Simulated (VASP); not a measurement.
# MgB2 (P6/mmm) in VASP: a series of runs

The runs below take MgB2 through single point, with PBEsol.

Program: VASP 6.6.1. These are calculated values, not measurements. Logs are shortened: lines on timing, memory, paths and dates and some standing lists are left out, and cuts for length are marked.

## Step 1: The cell of the first run

Symmetry: P6/mmm, No. 191, hexagonal system. The conventional cell has a = 3.039 Å, b = 3.039 Å, c = 3.443 Å, α = 90.00°, β = 90.00°, γ = 120.00°. Mg (site symmetry 6/mmm) has 12 B at 2.46 Å and 6 Mg at 3.04 Å within 3.2 Å. Within 2.3 Å of B (site symmetry -6m2) lie 3 B at 1.75 Å.

## Step 2: Single point, PBEsol

Contents of INCAR:

```
PREC = Accurate
ENCUT = 520
EDIFF = 1E-6
ISMEAR = 0
SIGMA = 0.1
LREAL = False
LASPH = True
NELM = 80
ALGO = Normal
ISIF = 2
LWAVE = False
LCHARG = False
GGA = PS
NBANDS = 11
```

Contents of KPOINTS:

```
Automatic mesh
0
Gamma
  24 24 18
```

Contents of POSCAR:

```
MgB2
1.0
    3.0385982958      0.0000000000      0.0000000000
   -1.5192991479      2.6315033160      0.0000000000
    0.0000000000      0.0000000000      3.4432471393
Mg B
1 2
Direct
    0.0000000000      0.0000000000      0.0000000000
    0.3333333333      0.6666666667      0.5000000000
    0.6666666667      0.3333333333      0.5000000000
```

Potentials or basis: VASP PAW PBE potentials, release 64 (Mg, B).

The run is started by

```bash
$ cat potpaw_PBE.64/Mg/POTCAR potpaw_PBE.64/B/POTCAR > POTCAR
$ mpirun -np 1 vasp_std > vasp.out
```

OUTCAR:

```text
PREC = Accurate
   ENCUT = 520
   EDIFF = 1E-6
   ISMEAR = 0
   LREAL = False
   LASPH = True
   NELM = 80
   ISIF = 2
   GGA = PS

 ion  position               nearest neighbor table
   1  0.000  0.000  0.000-   2 2.46   3 2.46   2 2.46   3 2.46   2 2.46   2 2.46   3 2.46   3 2.46
                             3 2.46   3 2.46   2 2.46   2 2.46
   2  0.333  0.667  0.500-   3 1.75   3 1.75   3 1.75   1 2.46   1 2.46   1 2.46   1 2.46   1 2.46
                             1 2.46
   3  0.667  0.333  0.500-   2 1.75   2 1.75   2 1.75   1 2.46   1 2.46   1 2.46   1 2.46   1 2.46
                             1 2.46

  LATTYP: Found a hexagonal cell.
 ALAT       =     3.0385982958
 C/A-ratio  =     1.1331695750

  Lattice vectors:

 A1 = (   3.0385982958,   0.0000000000,   0.0000000000)
 A2 = (  -1.5192991479,   2.6315033160,   0.0000000000)
 A3 = (   0.0000000000,   0.0000000000,   3.4432471393)

Analysis of symmetry for initial positions (statically):
=====================================================================
 Subroutine PRICEL returns:
 Original cell was already a primitive cell.

 Routine SETGRP: Setting up the symmetry group for a
 hexagonal supercell.

 Subroutine GETGRP returns: Found 24 space group operations
 (whereof 24 operations were pure point group operations)
 out of a pool of 24 trial point group operations.

The static configuration has the point symmetry D_6h.

Analysis of symmetry for dynamics (positions and initial velocities):
=====================================================================
 Subroutine PRICEL returns:
 Original cell was already a primitive cell.

 Routine SETGRP: Setting up the symmetry group for a
 hexagonal supercell.

 Subroutine GETGRP returns: Found 24 space group operations
 (whereof 24 operations were pure point group operations)
 out of a pool of 24 trial point group operations.

The dynamic configuration has the point symmetry D_6h.

 Subroutine INISYM returns: Found 24 space group operations
 (whereof 24 operations are pure point group operations),
 and found     1 'primitive' translations

----------------------------------------------------------------------------------------

                                     Primitive cell

  volume of cell :      27.5325

  direct lattice vectors                    reciprocal lattice vectors
     3.038598296  0.000000000  0.000000000     0.329099112  0.190005461  0.000000000
    -1.519299148  2.631503316  0.000000000     0.000000000  0.380010921  0.000000000
     0.000000000  0.000000000  3.443247139     0.000000000  0.000000000  0.290423533

  length of vectors
     3.038598296  3.038598296  3.443247139     0.380010921  0.380010921  0.290423533

  position of ions in fractional coordinates (direct lattice)
     0.000000000  0.000000000  0.000000000
     0.333333333  0.666666667  0.500000000
     0.666666667  0.333333333  0.500000000

  ion indices of the primitive-cell ions
   primitive index   ion index
                 1           1
                 2           2
                 3           3

----------------------------------------------------------------------------------------

 KPOINTS: Automatic mesh

Automatic generation of k-mesh.
 Grid dimensions read from file:
 generate k-points for:   24   24   18

 Generating k-lattice:

  Cartesian coordinates                     Fractional coordinates (reciprocal lattice)
     0.013712463  0.007916894  0.000000000     0.041666667  0.000000000  0.000000000
     0.000000000  0.015833788  0.000000000     0.000000000  0.041666667  0.000000000
     0.000000000  0.000000000  0.016134641     0.000000000  0.000000000  0.055555556

  Length of vectors
     0.015833788  0.015833788  0.016134641

  Shift w.r.t. Gamma in fractional coordinates (k-lattice)
     0.000000000  0.000000000  0.000000000

 Subroutine IBZKPT returns following result:
 ===========================================

 Found    610 irreducible k-points:

 Following reciprocal coordinates:
            Coordinates               Weight
  0.000000  0.000000  0.000000      1.000000
  0.041667  0.000000  0.000000      6.000000
  0.083333  0.000000  0.000000      6.000000
  0.125000 -0.000000  0.000000      6.000000
  0.166667 -0.000000  0.000000      6.000000
  0.208333  0.000000  0.000000      6.000000
[... 16 lines left out ...]
  0.416667  0.041667  0.000000     12.000000
  0.458333  0.041667  0.000000     12.000000
 [... further k-points ...]
   k-points           NKPTS =    610   k-points in BZ     NKDIM =    610   number of bands    NBANDS=     11
   number of dos      NEDOS =    301   number of ions     NIONS =      3
   total plane-waves  NPLWV =  16128
   dimension x,y,z NGX =    24 NGY =   24 NGZ =   28
   dimension x,y,z NGXF=    48 NGYF=   48 NGZF=   56
   ions per type =               1   2
   NGX,Y,Z   is equivalent  to a cutoff of  13.13, 13.13, 13.52 a.u.
   NGXF,Y,Z  is equivalent  to a cutoff of  26.26, 26.26, 27.04 a.u.
 SYSTEM =  unknown system
   PREC   = accura    normal or accurate (medium, high low for compatibility)
   ISTART =      0    job   : 0-new  1-cont  2-samecut
   ICHARG =      2    charge: 1-file 2-atom 10-const
   ISPIN  =      1    spin polarized calculation?
   LNONCOLLINEAR =      F non collinear calculations
   LSORBIT =      F    spin-orbit coupling
   LASPH  =      T    aspherical Exc in radial PAW
   ENCUT  =  520.0 eV  38.22 Ry    6.18 a.u.   5.65  5.65  6.40*2*pi/ulx,y,z
   NELM   =     80;   NELMIN=  2; NELMDL= -5     # of ELM steps
   EDIFF  = 0.1E-05   stopping-criterion for ELM
   LREAL  =      F    real-space projection
   EDIFFG = 0.1E-04   stopping-criterion for IOM
   NSW    =      0    number of steps for IOM
   IBRION =     -1    ionic relax: 0-MD 1-quasi-New 2-CG
   NFREE  =      0    steps in history (QN), initial steepest desc. (CG)
   ISIF   =      2    stress and relaxation
   ISYM   =      2    0-nonsym 1-usesym 2-fastsym
   POTIM  = 0.5000    time-step for ionic-motion
   TEBEG  =    0.0;   TEEND  =   0.0 temperature during run
   PSTRESS=    0.0 pullay stress
   NELECT =       8.0000    total number of electrons
   NUPDOWN=      -1.0000    fix difference up-down
   EMIN   =  10.00;   EMAX   =-10.00  energy-range for DOS
   EFERMI =   0.00;   METHOD = LEGACY
   ISMEAR =     0;   SIGMA  =   0.10  broadening in eV -4-tet -1-fermi 0-gaus
   EFERMI_NEDOS =   21; number of points for ismear=-14 and -15
   IALGO  =     38    algorithm
   IMIX   =      4    mixing-type and parameters
     AMIX     =   0.40;   BMIX     =  1.00
     AMIX_MAG =   1.60;   BMIX_MAG =  1.00
  volume/ion in A,a.u.               =       9.18        61.93
  Fermi-wavevector in a.u.,A,eV,Ry     =   1.084317  2.049062 15.996966  1.175744
  Thomas-Fermi vector in A             =   2.220404
   LORBIT       =      0    0 simple, 1 ext, 2 COOP (PROOUT), +10 PAW based schemes
   GGA     = PS    functional components
   LHFCALC =     F    Hartree Fock is set to
   AEXX    =    0.0000 exact exchange contribution
   IVDW    =     0    specifies the selected vdW correction
   LEPSILON=     F    determine dielectric tensor
   LRPA    =     F    only Hartree local field effects (RPA)
 non-spin polarized calculation
 Gauss-broadening in eV      SIGMA  =   0.10
  energy-cutoff  :      520.00
  volume of cell :       27.53
 maximum number of plane-waves:       763
 NGX is ok and might be reduce to    24
   NGX = 11   NGY = 11   NGZ = 13

 number of electron       8.0000000 magnetization

 Free energy of the ion-electron system (eV)
  ---------------------------------------------------
  ext. energy  EPLUGINS =         0.00000000
  ---------------------------------------------------
  free energy    TOTEN  =       -16.21090051 eV

  energy without entropy =      -16.20754174  energy(sigma->0) =      -16.20922113

 E-fermi :   5.5585     XC(G=0): -11.2077

 val. band max:        5.5490559662   @ k =   0.4167   0.0417   0.0000
 cond. band min:       5.5610639720   @ k =   0.4167   0.1667   0.1111
 fundamental gap:      0.0120080058
 Fermi energy:         5.5585097087

 k-point     1 :       0.0000    0.0000    0.0000
  band No.  band energies     occupation
      1      -7.1392      2.00000
      2       2.6194      2.00000
      3       5.9547      0.00000
      4       5.9547      0.00000
      5       7.4632      0.00000
      6      12.0121      0.00000
      7      12.0121      0.00000
      8      14.1475      0.00000
      9      15.9490      0.00000
     10      18.6289      0.00000
     11      22.1876      0.00000

 k-point     2 :       0.0417    0.0000    0.0000
  band No.  band energies     occupation
      1      -7.1082      2.00000
      2       2.6495      2.00000
      3       5.7893      0.00110
      4       5.8749      0.00001
      5       7.4875      0.00000
      6      12.0079      0.00000
      7      12.1554      0.00000
      8      14.2065      0.00000
      9      15.8336      0.00000
     10      18.7868      0.00000
     11      22.0516      0.00000

 k-point     3 :       0.0833    0.0000    0.0000
  band No.  band energies     occupation
      1      -7.0153      2.00000
      2       2.7397      2.00000
      3       5.3299      1.99877
      4       5.6574      0.16179
      5       7.5649      0.00000
      6      11.9597      0.00000
      7      12.5626      0.00000
      8      14.3921      0.00000
      9      15.4982      0.00000
     10      19.2364      0.00000
     11      21.6774      0.00000
[... 267 lines left out ...]
 k-point    23 :       0.4167    0.0417    0.0000
  band No.  band energies     occupation
      1      -3.8089      2.00000
      2      -1.6315      2.00000
      3       3.2382      2.00000
      4       5.5491      1.10636
      5       9.2348      0.00000
      6       9.5802      0.00000
      7      11.1162      0.00000
      8      13.5746      0.00000
      9      18.2627      0.00000
     10      19.5777      0.00000
     11      20.6919      0.00000

 k-point    24 :       0.4583    0.0417    0.0000
  band No.  band energies     occupation
      1      -3.2355      2.00000
      2      -2.3022      2.00000
      3       3.1793      2.00000
      4       5.8166      0.00026
      5       8.8640      0.00000
      6       9.6431      0.00000
      7      11.2369      0.00000
      8      13.3125      0.00000
      9      18.1868      0.00000
     10      19.6624      0.00000
     11      20.6457      0.00000

 [... further k-points ...]

------------------------ aborting loop because EDIFF is reached ----------------------------------------

  FORCE on cell =-STRESS in cart. coord.  units (eV):
  Direction    XX          YY          ZZ          XY          YZ          ZX
  --------------------------------------------------------------------------------------
  -------------------------------------------------------------------------------------
  Total        0.8808114      0.8808114      0.8406563      0.0000000     -0.0000000      0.0000000
  in kB       51.2564023     51.2564023     48.9196821      0.0000000     -0.0000000      0.0000000
  external PRESSURE =      50.4774956 kB  Pullay stress =       0.0000000 kB

 VOLUME and BASIS-vectors are now :
 -----------------------------------------------------------------------------
  energy-cutoff  :      520.00
  volume of cell :       27.53
      direct lattice vectors                 reciprocal lattice vectors
     3.038598296  0.000000000  0.000000000     0.329099112  0.190005461  0.000000000
    -1.519299148  2.631503316  0.000000000     0.000000000  0.380010921  0.000000000
     0.000000000  0.000000000  3.443247139     0.000000000  0.000000000  0.290423533

 POSITION                                       TOTAL-FORCE (eV/Angst)
 -----------------------------------------------------------------------------------
      0.00000      0.00000      0.00000        -0.000000      0.000000      0.000000
     -0.00000      1.75434      1.72162         0.000000      0.000000     -0.000000
      1.51930      0.87717      1.72162         0.000000     -0.000000      0.000000
 -----------------------------------------------------------------------------------
    total drift:                                0.000000     -0.000000      0.000000

  FREE ENERGIE OF THE ION-ELECTRON SYSTEM (eV)
  ---------------------------------------------------
  free  energy   TOTEN  =       -16.2109005136 eV

  energy  without entropy=      -16.2075417389  energy(sigma->0) =      -16.20922113
```

It took 81 s on 1 thread of AMD EPYC 9R45 (Zen 5), shared host; peak memory 0.27 GiB.

Results:

```
Free energy            : -16.2109 eV
Pressure               : 5.0 GPa
Band gap on the k mesh : zero (bands 4 and 5 overlap by 4.02 eV)
```

Caveat: the cell stands under pressure; the PAW data sets were made with another functional, which shifts forces and pressure a little.

(Continued in part 2 of 2.)
